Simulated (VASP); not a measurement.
# ErCl (F-43m) in VASP: a series of runs

Runs on ErCl. Level: PBE. Tasks: single point.

All numbers are computed with VASP 6.6.1; they aren't measurements. Logs are shortened: lines on timing, memory, paths and dates and some standing lists are left out, and cuts for length are marked.

## (1) The cell of the first run

The structure is cubic, space group F-43m (No. 216). The conventional cell has a = 6.152 Å, b = 6.152 Å, c = 6.152 Å, α = 90.00°, β = 90.00°, γ = 90.00°. Er (site symmetry -43m) has 4 Cl at 2.66 Å within 3.5 Å. Cl (site symmetry -43m) has 4 Er at 2.66 Å within 3.5 Å.

The cell was built from a structure type or drawn by symmetry, and may not be a known phase.

## (2) Single point, PBE

INCAR

```
SYSTEM = ErCl
ALGO = Normal
EDIFF = 1E-6
ENCUT = 600
GGA = PE
GGA_COMPAT = .FALSE.
ISIF = 2
ISMEAR = 0
LASPH = .TRUE.
LCHARG = .TRUE.
LELF = .TRUE.
LMAXMIX = 6
LREAL = .FALSE.
LVHAR = .TRUE.
LWAVE = .FALSE.
NBANDS = 22
NELM = 200
PREC = Accurate
SIGMA = 0.1
```

KPOINTS

```
k-points
0
G
  6 6 6
  0 0 0
```

POSCAR

```
ErCl
1.0
    0.0000000000      3.0760826773      3.0760826773
    3.0760826773      0.0000000000      3.0760826773
    3.0760826773      3.0760826773      0.0000000000
Er Cl
1 1
Direct
    0.7500000000      0.7500000000      0.7500000000
    0.0000000000      0.0000000000      0.0000000000
```

Potentials or basis: VASP PAW PBE potentials, release 64 (Er, Cl).

Command:

```sh
$ cat potpaw_PBE.64/Er/POTCAR potpaw_PBE.64/Cl/POTCAR > POTCAR
$ mpirun -np 1 vasp_std > vasp.out
```

OUTCAR:

```text
SYSTEM = ErCl
   EDIFF = 1E-6
   ENCUT = 600
   GGA = PE
   ISIF = 2
   ISMEAR = 0
   LASPH = .TRUE.
   LREAL = .FALSE.
   NELM = 200
   PREC = Accurate

 ion  position               nearest neighbor table
   1  0.750  0.750  0.750-   2 2.66   2 2.66   2 2.66   2 2.66
   2  0.000  0.000  0.000-   1 2.66   1 2.66   1 2.66   1 2.66

  LATTYP: Found a face centered cubic cell.
 ALAT       =     6.1521653546

  Lattice vectors:

 A1 = (   0.0000000000,   3.0760826773,   3.0760826773)
 A2 = (   3.0760826773,   0.0000000000,   3.0760826773)
 A3 = (   3.0760826773,   3.0760826773,   0.0000000000)

Analysis of symmetry for initial positions (statically):
=====================================================================
 Subroutine PRICEL returns:
 Original cell was already a primitive cell.

 Routine SETGRP: Setting up the symmetry group for a
 face centered cubic supercell.

 Subroutine GETGRP returns: Found 24 space group operations
 (whereof 24 operations were pure point group operations)
 out of a pool of 48 trial point group operations.

The static configuration has the point symmetry T_d .

Analysis of symmetry for dynamics (positions and initial velocities):
=====================================================================
 Subroutine PRICEL returns:
 Original cell was already a primitive cell.

 Routine SETGRP: Setting up the symmetry group for a
 face centered cubic supercell.

 Subroutine GETGRP returns: Found 24 space group operations
 (whereof 24 operations were pure point group operations)
 out of a pool of 48 trial point group operations.

The dynamic configuration has the point symmetry T_d .

 Subroutine INISYM returns: Found 24 space group operations
 (whereof 24 operations are pure point group operations),
 and found     1 'primitive' translations

----------------------------------------------------------------------------------------

                                     Primitive cell

  volume of cell :      58.2135

  direct lattice vectors                    reciprocal lattice vectors
     0.000000000  3.076082677  3.076082677    -0.162544396  0.162544396  0.162544396
     3.076082677  0.000000000  3.076082677     0.162544396 -0.162544396  0.162544396
     3.076082677  3.076082677  0.000000000     0.162544396  0.162544396 -0.162544396

  length of vectors
     4.350237841  4.350237841  4.350237841     0.281535152  0.281535152  0.281535152

  position of ions in fractional coordinates (direct lattice)
     0.750000000  0.750000000  0.750000000
     0.000000000  0.000000000  0.000000000

  ion indices of the primitive-cell ions
   primitive index   ion index
                 1           1
                 2           2

----------------------------------------------------------------------------------------

 KPOINTS: k-points

Automatic generation of k-mesh.
 Grid dimensions read from file:
 generate k-points for:    6    6    6

 Generating k-lattice:

  Cartesian coordinates                     Fractional coordinates (reciprocal lattice)
    -0.027090733  0.027090733  0.027090733     0.166666667  0.000000000  0.000000000
     0.027090733 -0.027090733  0.027090733     0.000000000  0.166666667  0.000000000
     0.027090733  0.027090733 -0.027090733     0.000000000  0.000000000  0.166666667

  Length of vectors
     0.046922525  0.046922525  0.046922525

  Shift w.r.t. Gamma in fractional coordinates (k-lattice)
     0.000000000  0.000000000  0.000000000

 Subroutine IBZKPT returns following result:
 ===========================================

 Found     16 irreducible k-points:

 Following reciprocal coordinates:
            Coordinates               Weight
  0.000000  0.000000  0.000000      1.000000
  0.166667  0.000000  0.000000      8.000000
  0.333333  0.000000  0.000000      8.000000
  0.500000  0.000000  0.000000      4.000000
  0.166667  0.166667  0.000000      6.000000
  0.333333  0.166667  0.000000     24.000000
[... 8 lines left out ...]
 -0.333333  0.333333  0.166667     24.000000
 -0.333333  0.500000  0.166667     12.000000
   k-points           NKPTS =     16   k-points in BZ     NKDIM =     16   number of bands    NBANDS=     22
   number of dos      NEDOS =    301   number of ions     NIONS =      2
   total plane-waves  NPLWV =  46656
   dimension x,y,z NGX =    36 NGY =   36 NGZ =   36
   dimension x,y,z NGXF=    72 NGYF=   72 NGZF=   72
   ions per type =               1   1
   NGX,Y,Z   is equivalent  to a cutoff of  13.76, 13.76, 13.76 a.u.
   NGXF,Y,Z  is equivalent  to a cutoff of  27.52, 27.52, 27.52 a.u.
 SYSTEM =  ErCl
   PREC   = accura    normal or accurate (medium, high low for compatibility)
   ISTART =      0    job   : 0-new  1-cont  2-samecut
   ICHARG =      2    charge: 1-file 2-atom 10-const
   ISPIN  =      1    spin polarized calculation?
   LNONCOLLINEAR =      F non collinear calculations
   LSORBIT =      F    spin-orbit coupling
   LASPH  =      T    aspherical Exc in radial PAW
   ENCUT  =  600.0 eV  44.10 Ry    6.64 a.u.   8.69  8.69  8.69*2*pi/ulx,y,z
   NELM   =    200;   NELMIN=  2; NELMDL= -5     # of ELM steps
   EDIFF  = 0.1E-05   stopping-criterion for ELM
   LREAL  =      F    real-space projection
   EDIFFG = 0.1E-04   stopping-criterion for IOM
   NSW    =      0    number of steps for IOM
   IBRION =     -1    ionic relax: 0-MD 1-quasi-New 2-CG
   NFREE  =      0    steps in history (QN), initial steepest desc. (CG)
   ISIF   =      2    stress and relaxation
   ISYM   =      2    0-nonsym 1-usesym 2-fastsym
   POTIM  = 0.5000    time-step for ionic-motion
   TEBEG  =    0.0;   TEEND  =   0.0 temperature during run
   PSTRESS=    0.0 pullay stress
   NELECT =      29.0000    total number of electrons
   NUPDOWN=      -1.0000    fix difference up-down
   EMIN   =  10.00;   EMAX   =-10.00  energy-range for DOS
   EFERMI =   0.00;   METHOD = LEGACY
   ISMEAR =     0;   SIGMA  =   0.10  broadening in eV -4-tet -1-fermi 0-gaus
   EFERMI_NEDOS =   21; number of points for ismear=-14 and -15
   IALGO  =     38    algorithm
   IMIX   =      4    mixing-type and parameters
     AMIX     =   0.40;   BMIX     =  1.00
     AMIX_MAG =   1.60;   BMIX_MAG =  1.00
  volume/ion in A,a.u.               =      29.11       196.42
  Fermi-wavevector in a.u.,A,eV,Ry     =   1.297775  2.452440 22.915213  1.684221
  Thomas-Fermi vector in A             =   2.429146
   LORBIT       =      0    0 simple, 1 ext, 2 COOP (PROOUT), +10 PAW based schemes
   GGA     = PE    functional components
   LHFCALC =     F    Hartree Fock is set to
   AEXX    =    0.0000 exact exchange contribution
   IVDW    =     0    specifies the selected vdW correction
   LEPSILON=     F    determine dielectric tensor
   LRPA    =     F    only Hartree local field effects (RPA)
 non-spin polarized calculation
 Gauss-broadening in eV      SIGMA  =   0.10
  energy-cutoff  :      600.00
  volume of cell :       58.21
 maximum number of plane-waves:      1964
   NGX = 17   NGY = 17   NGZ = 17

 number of electron      29.0000003 magnetization

 Free energy of the ion-electron system (eV)
  ---------------------------------------------------
  ext. energy  EPLUGINS =         0.00000000
  ---------------------------------------------------
  free energy    TOTEN  =        -8.39893144 eV

  energy without entropy =       -8.26803249  energy(sigma->0) =       -8.33348196

 E-fermi :   3.7217     XC(G=0):  -9.0238

 val. band max:        3.6919001005   @ k =   0.5000   0.5000   0.0000
 cond. band min:       3.7674263141   @ k =   0.0000   0.0000   0.0000
 fundamental gap:      0.0755262136
 Fermi energy:         3.7217198876

 k-point     1 :       0.0000    0.0000    0.0000
  band No.  band energies     occupation
      1     -44.8135      2.00000
      2     -19.3342      2.00000
      3     -19.3342      2.00000
      4     -19.3342      2.00000
      5     -14.8420      2.00000
      6      -3.1548      2.00000
[... 14 lines left out ...]
     21       8.2233      0.00000
     22      10.7430      0.00000

 k-point     2 :       0.1667    0.0000    0.0000
  band No.  band energies     occupation
      1     -44.8126      2.00000
      2     -19.4032      2.00000
      3     -19.3397      2.00000
      4     -19.3397      2.00000
      5     -14.7373      2.00000
      6      -3.3114      2.00000
[... 14 lines left out ...]
     21       8.6836      0.00000
     22       9.1757      0.00000

 k-point     3 :       0.3333    0.0000    0.0000
  band No.  band energies     occupation
      1     -44.8108      2.00000
      2     -19.5324      2.00000
      3     -19.3508      2.00000
      4     -19.3508      2.00000
      5     -14.5395      2.00000
      6      -3.4903      2.00000
[... 14 lines left out ...]
     21       8.2579      0.00000
     22       8.5159      0.00000

 k-point     4 :       0.5000    0.0000    0.0000
  band No.  band energies     occupation
      1     -44.8099      2.00000
      2     -19.5933      2.00000
      3     -19.3563      2.00000
      4     -19.3563      2.00000
      5     -14.4461      2.00000
      6      -3.5266      2.00000
[... 14 lines left out ...]
     21       7.5867      0.00000
     22       9.5379      0.00000

 k-point     5 :       0.1667    0.1667    0.0000
  band No.  band energies     occupation
      1     -44.8123      2.00000
      2     -19.4134      2.00000
      3     -19.3477      2.00000
      4     -19.3477      2.00000
      5     -14.7025      2.00000
      6      -3.4039      2.00000
[... 217 lines left out ...]
 k-point    14 :       0.5000    0.3333    0.1667
  band No.  band energies     occupation
      1     -44.8096      2.00000
      2     -19.5695      2.00000
      3     -19.3946      2.00000
      4     -19.3686      2.00000
      5     -14.4086      2.00000
      6      -3.5493      2.00000
[... 14 lines left out ...]
     21       8.4131      0.00000
     22       9.8770      0.00000

 k-point    15 :      -0.3333    0.3333    0.1667
  band No.  band energies     occupation
      1     -44.8090      2.00000
      2     -19.5945      2.00000
      3     -19.4097      2.00000
      4     -19.3765      2.00000
      5     -14.3460      2.00000
      6      -3.4343      2.00000
[... 14 lines left out ...]
     21       8.7466      0.00000
     22       9.9771      0.00000

 k-point    16 :      -0.3333    0.5000    0.1667
  band No.  band energies     occupation
      1     -44.8088      2.00000
      2     -19.6088      2.00000
      3     -19.4064      2.00000
      4     -19.3888      2.00000
      5     -14.3145      2.00000
      6      -3.5922      2.00000
[... 14 lines left out ...]
     21       8.7527      0.00000
     22       9.7949      0.00000

------------------------ aborting loop because EDIFF is reached ----------------------------------------

  FORCE on cell =-STRESS in cart. coord.  units (eV):
  Direction    XX          YY          ZZ          XY          YZ          ZX
  --------------------------------------------------------------------------------------
  -------------------------------------------------------------------------------------
  Total        0.7937071      0.7937071      0.7937071      0.0000000      0.0000000      0.0000000
  in kB       21.8447390     21.8447390     21.8447390      0.0000000      0.0000000      0.0000000
  external PRESSURE =      21.8447390 kB  Pullay stress =       0.0000000 kB

 VOLUME and BASIS-vectors are now :
 -----------------------------------------------------------------------------
  energy-cutoff  :      600.00
  volume of cell :       58.21
      direct lattice vectors                 reciprocal lattice vectors
     0.000000000  3.076082677  3.076082677    -0.162544396  0.162544396  0.162544396
     3.076082677  0.000000000  3.076082677     0.162544396 -0.162544396  0.162544396
     3.076082677  3.076082677  0.000000000     0.162544396  0.162544396 -0.162544396

 POSITION                                       TOTAL-FORCE (eV/Angst)
 -----------------------------------------------------------------------------------
      4.61412      4.61412      4.61412         0.000000      0.000000      0.000000
      0.00000      0.00000      0.00000        -0.000000     -0.000000     -0.000000
 -----------------------------------------------------------------------------------
    total drift:                               -0.000000     -0.000000      0.000000

  FREE ENERGIE OF THE ION-ELECTRON SYSTEM (eV)
  ---------------------------------------------------
  free  energy   TOTEN  =        -8.3989314393 eV

  energy  without entropy=       -8.2680324890  energy(sigma->0) =       -8.33348196
```

Wall time 80 s (1 thread of Intel Xeon 8259CL, shared host); peak memory 0.22 GiB.

Results:

```
Free energy            : -8.3989 eV
Pressure               : 2.2 GPa
Band gap on the k mesh : zero (an odd number of electrons rules out a gap without spin polarisation)
```

Caveat: spin-orbit coupling is left out, which moves the levels of the heavy elements; an odd number of electrons without spin polarisation forces a metal; a magnetic or distorted state may lie lower; the run has no spin polarisation; semilocal functionals describe open f shells poorly, which spoils levels, moments and volumes. With open d or f shells a metallic result of PBE can be an artefact of self-interaction; +U or a hybrid may open a gap.

## (3) Single point, PBE

This run uses another cell than the first one, of 32.86 Å³/atom.

INCAR

```
SYSTEM = ErCl
  ALGO = Normal
  EDIFF = 1E-6
  ENCUT = 600
  GGA = PE
  GGA_COMPAT = .FALSE.
  ISIF = 2
  ISMEAR = 0
  LASPH = .TRUE.
  LCHARG = .TRUE.
  LELF = .TRUE.
  LMAXMIX = 6
  LREAL = .FALSE.
  LVHAR = .TRUE.
  LWAVE = .FALSE.
  NBANDS = 22
  NELM = 200
  PREC = Accurate
  SIGMA = 0.1
```

KPOINTS is that of step 2.

POSCAR

```
ErCl
1.0
    0.0000000000      3.2031057800      3.2031057800
    3.2031057800      0.0000000000      3.2031057800
    3.2031057800      3.2031057800      0.0000000000
Er Cl
1 1
Direct
    0.7500000000      0.7500000000      0.7500000000
    0.0000000000      0.0000000000      0.0000000000
```

Potentials or basis: VASP PAW PBE potentials, release 64 (Er, Cl).

Command:

```sh
$ cat potpaw_PBE.64/Er/POTCAR potpaw_PBE.64/Cl/POTCAR > POTCAR
$ mpirun -np 1 vasp_std > vasp.out
```

Run time: 2.1 min. Hardware: 1 thread of Intel Xeon 8259CL, shared host; peak memory 0.22 GiB.

Results (log left out):

```yaml
Free_energy: -8.4135 eV
Pressure: -1.0 GPa
Band_gap_on_the_k_mesh: zero (an odd number of electrons rules out a gap without spin polarisation)
```

Levels at points of the mesh, in eV from the Fermi level:
| k point | band 12 | band 13 | band 14 | band 15 | band 16 | band 17 | band 18 | band 19 |
| --- | --- | --- | --- | --- | --- | --- | --- | --- |
| (0.00, 0.00, 0.00) | -0.10 | -0.07 | -0.07 | -0.07 | -0.02 | 2.26 | 2.26 | 4.07 |
| (0.50, 0.00, 0.00) | -0.15 | -0.10 | -0.05 | -0.05 | 1.01 | 1.45 | 2.21 | 2.21 |
| (0.50, 0.50, 0.00) | -0.12 | -0.12 | -0.06 | -0.06 | -0.03 | 1.13 | 3.51 | 3.51 |

Caveat: spin-orbit coupling is left out, which moves the levels of the heavy elements; an odd number of electrons without spin polarisation forces a metal; a magnetic or distorted state may lie lower; the run has no spin polarisation; semilocal functionals describe open f shells poorly, which spoils levels, moments and volumes. Spin polarisation is off, so any magnetic state and its effect on volume and gap are missing.
